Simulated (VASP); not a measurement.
# LiCoAs (P4/nmm) in VASP: further runs, part 3 of 3

VASP 6.6.1.

### 5 Electric field gradients, LDA (14.59 Å³/atom)

This run uses another cell than the first one, of 14.59 Å³/atom.

The input, INCAR:

```
SYSTEM = LiCoAs
ALGO = Normal ; EDIFF = 1E-8
ENCUT = 520 ; ISIF = 2
ISMEAR = -1 ; LASPH = .TRUE.
LCHARG = .FALSE. ; LEFG = .TRUE.
LREAL = .FALSE. ; LWAVE = .FALSE.
NBANDS = 26 ; NELM = 100
PREC = Accurate ; SIGMA = 0.05
```

The input, KPOINTS:

```
k-points
0
G
  8 8 5
  0 0 0
```

The input, POSCAR:

```
LiCoAs
1.0
    3.7567683929      0.0000000000      0.0000000000
    0.0000000000      3.7567683929      0.0000000000
    0.0000000000      0.0000000000      6.2021906688
Li Co As
2 2 2
Direct
    0.0000000000      0.5000000000      0.6708414200
    0.5000000000      0.0000000000      0.3291585800
    0.5000000000      0.5000000000      0.0000000000
    0.0000000000      0.0000000000      0.0000000000
    0.5000000000      0.0000000000      0.7721379400
    0.0000000000      0.5000000000      0.2278620600
```

Potentials or basis: VASP PAW LDA potentials, release 64 (Li_sv, Co, As).

Started as:

```
$ cat potpaw_LDA.64/Li_sv/POTCAR potpaw_LDA.64/Co/POTCAR potpaw_LDA.64/As/POTCAR > POTCAR
$ mpirun -np 1 vasp_std > vasp.out
```

OUTCAR:

```text
SYSTEM = LiCoAs
   EDIFF = 1E-8
   ENCUT = 520
   ISIF = 2
   ISMEAR = -1
   LASPH = .TRUE.
   LREAL = .FALSE.
   NELM = 100
   PREC = Accurate

 ion  position               nearest neighbor table
   1  0.000  0.500  0.671-   5 2.73   5 2.73   5 2.73   5 2.73   6 2.75   3 2.77   3 2.77   4 2.77
                             4 2.77
   2  0.500  0.000  0.329-   6 2.73   6 2.73   6 2.73   6 2.73   5 2.75   3 2.77   4 2.77   4 2.77
                             3 2.77
   3  0.500  0.500  0.000-   5 2.35   6 2.35   5 2.35   6 2.35   4 2.66   4 2.66   4 2.66   4 2.66
                             1 2.77   2 2.77   2 2.77   1 2.77
   4  0.000  0.000  0.000-   5 2.35   6 2.35   6 2.35   5 2.35   3 2.66   3 2.66   3 2.66   3 2.66
                             2 2.77   1 2.77   2 2.77   1 2.77
   5  0.500  0.000  0.772-   3 2.35   4 2.35   3 2.35   4 2.35   1 2.73   1 2.73   1 2.73   1 2.73
                             2 2.75
   6  0.000  0.500  0.228-   3 2.35   4 2.35   4 2.35   3 2.35   2 2.73   2 2.73   2 2.73   2 2.73
                             1 2.75

  LATTYP: Found a simple tetragonal cell.
 ALAT       =     3.7567683929
 C/A-ratio  =     1.6509377263

  Lattice vectors:

 A1 = (   3.7567683929,   0.0000000000,   0.0000000000)
 A2 = (   0.0000000000,   3.7567683929,   0.0000000000)
 A3 = (   0.0000000000,   0.0000000000,   6.2021906688)

Analysis of symmetry for initial positions (statically):
=====================================================================
 Subroutine PRICEL returns:
 Original cell was already a primitive cell.

 Routine SETGRP: Setting up the symmetry group for a
 simple tetragonal supercell.

 Subroutine GETGRP returns: Found 16 space group operations
 (whereof  8 operations were pure point group operations)
[... 885 lines left out ...]
  Total       -4.4026637     -4.4026637     -4.4981501      0.0000000      0.0000000      0.0000000
  in kB      -80.5846161    -80.5846161    -82.3323619      0.0000000      0.0000000      0.0000000
  external PRESSURE =     -81.1671981 kB  Pullay stress =       0.0000000 kB

 VOLUME and BASIS-vectors are now :
 -----------------------------------------------------------------------------
  energy-cutoff  :      520.00
  volume of cell :       87.53
      direct lattice vectors                 reciprocal lattice vectors
     3.756768393  0.000000000  0.000000000     0.266186226  0.000000000  0.000000000
     0.000000000  3.756768393  0.000000000     0.000000000  0.266186226  0.000000000
     0.000000000  0.000000000  6.202190669     0.000000000  0.000000000  0.161233353

 POSITION                                       TOTAL-FORCE (eV/Angst)
 -----------------------------------------------------------------------------------
      0.00000      1.87838      4.16069         0.000000     -0.000000      0.081282
      1.87838      0.00000      2.04150        -0.000000     -0.000000     -0.081282
      1.87838      1.87838      0.00000        -0.000000      0.000000      0.000000
      0.00000      0.00000      0.00000         0.000000     -0.000000      0.000000
      1.87838      0.00000      4.78895         0.000000     -0.000000      0.754031
      0.00000      1.87838      1.41324         0.000000      0.000000     -0.754031
 -----------------------------------------------------------------------------------
    total drift:                                0.000000      0.000000     -0.000000

  FREE ENERGIE OF THE ION-ELECTRON SYSTEM (eV)
  ---------------------------------------------------
  free  energy   TOTEN  =       -34.4755067479 eV

  energy  without entropy=      -34.4343713933  energy(sigma->0) =      -34.45493907

 Electric field gradients (V/A^2)
---------------------------------------------------------------------
 ion       V_xx      V_yy      V_zz      V_xy      V_xz      V_yz
---------------------------------------------------------------------
   1       0.334     0.334    -0.668     0.000    -0.000    -0.000
   2       0.334     0.334    -0.668     0.000     0.000    -0.000
   3       0.913     0.913    -1.826    -0.000    -0.000    -0.000
   4       0.913     0.913    -1.826    -0.000    -0.000    -0.000
   5      25.093    25.093   -50.186     0.000     0.000     0.000
   6      25.093    25.093   -50.186    -0.000    -0.000    -0.000
---------------------------------------------------------------------

 Electric field gradients after diagonalization (V/A^2)
 (convention: |V_zz| > |V_xx| > |V_yy|)
----------------------------------------------------------------------
 ion       V_xx      V_yy      V_zz     asymmetry (V_yy - V_xx)/ V_zz
----------------------------------------------------------------------
   1       0.334     0.334    -0.668       0.000
   2       0.334     0.334    -0.668       0.000
   3       0.913     0.913    -1.826       0.000
   4       0.913     0.913    -1.826       0.000
   5      25.093    25.093   -50.186       0.000
   6      25.093    25.093   -50.186       0.000
----------------------------------------------------------------------

           NMR quadrupolar parameters

 Cq : quadrupolar parameter    Cq=e*Q*V_zz/h
 eta: asymmetry parameters     (V_yy - V_xx)/ V_zz
 Q  : nuclear electric quadrupole moment in mb (millibarn)
----------------------------------------------------------------------
 ion       Cq(MHz)       eta       Q (mb)
----------------------------------------------------------------------
   1      -0.002       0.000       1.000
   2      -0.002       0.000       1.000
   3      -0.004       0.000       1.000
   4      -0.004       0.000       1.000
   5      -0.121       0.000       1.000
   6      -0.121       0.000       1.000
----------------------------------------------------------------------
```

stdout:

```text
POSCAR found type information on POSCAR LiCoAs
 POSCAR found :  3 types and       6 ions
 scaLAPACK will be used
 LDA part: xc-table for (Slater(with rela. corr.)+CA(PZ))
 , standard interpolation
 POSCAR, INCAR and KPOINTS ok, starting setup
 FFT: planning ... GRIDC
 FFT: planning ... GRID_SOFT
 FFT: planning ... GRID
 WAVECAR not read
 entering main loop
ion   1

ion   2

ion   3

ion   4

ion   5

ion   6
```

Run time: 2.2 min. Hardware: 1 thread of Intel Xeon 8259CL, shared host; peak memory 0.22 GiB.

Results:

```yaml
Free_energy: -34.4755 eV
Largest_force: 0.754 eV/Å
Band_gap_on_the_k_mesh: zero (bands 17 and 18 overlap by 1.75 eV)
Largest_electric_field_gradient_by_atom: Li -0.7; Co -1.8; As -50.2 V/Å²
```

Forces on the atoms (eV/Å):
```
Li   0.000  0.000  0.081
Li   0.000  0.000 -0.081
Co   0.000  0.000  0.000
Co   0.000  0.000  0.000
As   0.000  0.000  0.754
As   0.000  0.000 -0.754
```

Levels at points of the mesh, in eV from the Fermi level:
| k point | band 14 | band 15 | band 16 | band 17 | band 18 | band 19 | band 20 | band 21 |
| --- | --- | --- | --- | --- | --- | --- | --- | --- |
| (0.00, 0.00, 0.00) | -0.69 | -0.69 | -0.62 | -0.09 | 1.19 | 2.37 | 2.37 | 2.96 |
| (0.50, 0.00, 0.00) | -1.59 | -1.41 | -1.41 | -0.07 | -0.07 | 1.49 | 1.49 | 4.40 |
| (0.50, 0.50, 0.00) | -2.44 | -1.21 | -1.21 | -1.00 | -1.00 | 0.03 | 0.03 | 3.11 |

Electric field gradients, principal values (V/Å²):
```
atom   least  middle  greatest (by size)
1 Li   0.334   0.334              -0.668
2 Li   0.334   0.334              -0.668
3 Co   0.913   0.913              -1.826
4 Co   0.913   0.913              -1.826
5 As  25.093  25.093             -50.186
6 As  25.093  25.093             -50.186
```

Caveat: the cutoff is under 1.25 times the usual one of these potentials, so pressure, stress and relaxed cells hold a basis-set (Pulay) error; without QUAD_EFG the Cq values of the log hold for a quadrupole moment of 1 mb, not for the nuclei; the run has no spin polarisation.

### 6 Overview

```csv
cell,smearing,gap on the mesh (eV),largest force (eV/Å)
"a = 3.658, b = 3.658, c = 6.039 Å, 6 atoms",fermi-dirac 0.05 eV,none,0.20
"a = 3.658, b = 3.658, c = 6.039 Å, 6 atoms",fermi-dirac 0.1 eV,none,0.17
"a = 3.733, b = 3.733, c = 6.162 Å, 6 atoms",fermi-dirac 0.05 eV,none,0.55
"a = 3.757, b = 3.757, c = 6.202 Å, 6 atoms",fermi-dirac 0.05 eV,none,0.75
```

Alike in all rows: task electric field gradients; level LDA; potentials or basis VASP PAW LDA potentials, release 64 (Li_sv, Co, As); no spin polarisation; k mesh 8 × 8 × 5; cutoff (eV) 520.

Caveats: the cutoff is under 1.25 times the usual one of these potentials, so pressure, stress and relaxed cells hold a basis-set (Pulay) error; the run has no spin polarisation.

Absolute energies hang on the potentials; compare differences alone.
